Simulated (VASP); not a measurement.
Runs of VASP 6.6.1 on Te. The structure is that of space group P6_3/mmc (No. 194), or close to it. The cells are those of the table. This isn't the form of Te at room conditions, which is trigonal, of chains.

```csv
task,cell,cutoff (eV),gap on the mesh (eV),pressure (GPa)
single point,"a = 3.284, b = 3.284, c = 4.717 Å, angles 90.0, 90.0, 120.0°, 2 atoms",520,none,26.2
single point,"a = 3.596, b = 3.596, c = 4.498 Å, angles 90.0, 90.0, 120.0°, 2 atoms",520,none,12.8
single point,"a = 2.861, b = 2.861, c = 4.441 Å, angles 90.0, 90.0, 120.0°, 2 atoms",520,none,(b)
relaxation of shape and atoms at fixed volume,"relaxed from a = 3.612, b = 3.612, c = 3.901 Å, angles 90.0, 90.0, 120.0°, 2 atoms",600,none,26.1
single point,"a = 3.064, b = 3.064, c = 4.645 Å, angles 90.0, 90.0, 120.0°, 2 atoms",520,none,(a)
single point,"a = 2.635, b = 2.635, c = 4.188 Å, angles 90.0, 90.0, 120.0°, 2 atoms",520,none,297.5
single point,"a = 3.847, b = 3.847, c = 4.422 Å, angles 90.0, 90.0, 120.0°, 2 atoms",520,none,4.9
```

Alike in all rows: level PBE; potentials or basis VASP PAW PBE potentials, release 64 (Te); no spin polarisation; k mesh 14 × 14 × 8; smearing fermi-dirac 0.1 eV.

**Question.** Estimate the missing entries.

**Answer.** (a) 58.2; (b) 128.5.

Caveats: spin-orbit coupling is left out, which moves the levels of the heavy elements; the cell stands under pressure (at least some runs); a cell axis changed by over 15 % at a fixed basis, so the end point is rough (at least some runs).

A k mesh can miss the band edges, and the runs leave out spin-orbit coupling on Te.

A gap of «none» marks levels without a gap at the run's occupations.

Wall time of the runs with 2 atoms in the input: PBE single point (6 runs), 13 to 52 s each; PBE cell relaxation, 56 s. They ran on one MPI rank of Intel Xeon 8481C. Launch command: `mpirun -np 1 vasp_std > vasp.out`. Each time covers all that its run computed. The hosts were shared with other jobs.
